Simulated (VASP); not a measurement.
Write the native input for VASP 6.6.1 that does the following.

- Task: single point
- Functional: r2SCAN
- Potentials or basis: VASP PAW PBE potentials, release 64 (Ca_sv, Se)
- Cutoff: 550 eV
- k mesh: 8 × 8 × 8
- Occupations: gaussian, width 0.01 eV
- Spin: no spin polarisation
- Dipole correction: no
- Further INCAR settings: ALGO = Normal; EDIFF = 1e-06; NBANDS = 15

CaSe:

```
Ca Se
1.0
     2.96738    2.96738    0.00000
    -2.96738    2.96738    0.00000
     0.00000    2.96738    2.96738
Ca Se
1 1
Cartesian
  0.0000 0.0000 0.0000
  0.0000 2.9674 0.0000
```

The input as run:

POSCAR

```
CaSe
1.0
    2.9673799591      2.9673799591      0.0000000000
   -2.9673799591      2.9673799591      0.0000000000
    0.0000000000      2.9673799591      2.9673799591
Ca Se
1 1
Direct
    0.0000000000      0.0000000000      0.0000000000
    0.5000000000      0.5000000000      0.0000000000
```

INCAR.step1

```
SYSTEM = CaSe
ALGO = Normal
EDIFF = 1E-5
ENCUT = 550
GGA = PE
GGA_COMPAT = .False.
ISMEAR = 0
LASPH = .True.
LCHARG = .False.
LREAL = .False.
LWAVE = .True.
NBANDS = 15
NELM = 120
PREC = Accurate
SIGMA = 0.01
```

INCAR.step2

```
SYSTEM = CaSe
ALGO = Normal
EDIFF = 1E-6
ENCUT = 550
GGA_COMPAT = .False.
ISIF = 2
ISMEAR = 0
ISTART = 1
LASPH = .True.
LCHARG = .True.
LELF = .True.
LMIXTAU = .True.
LREAL = .False.
LVHAR = .True.
LWAVE = .False.
METAGGA = R2SCAN
NBANDS = 15
NELM = 120
PREC = Accurate
SIGMA = 0.01
```

KPOINTS

```
k-points
0
Gamma
  8 8 8
  0 0 0
```

Potentials or basis: VASP PAW PBE potentials, release 64 (Ca_sv, Se).

The run is started by

```sh
$ cat potpaw_PBE.64/Ca_sv/POTCAR potpaw_PBE.64/Se/POTCAR > POTCAR
$ cp INCAR.step1 INCAR
$ mpirun -np 1 vasp_std > vasp.out
$ cp INCAR.step2 INCAR
$ mpirun -np 1 vasp_std > vasp.out
```

Results of the run:

* Pressure: 0.3 GPa
* Band gap on the k mesh: 2.52 eV (least direct gap 3.46 eV)

Caveat: the PAW data sets were made with another functional, which shifts forces and pressure a little.

It took 58 s on 1 thread of Intel(R) Xeon(R) Platinum 8375C CPU @ 2.90GHz (Ice Lake), on a shared host, peak memory 0.19 GiB.
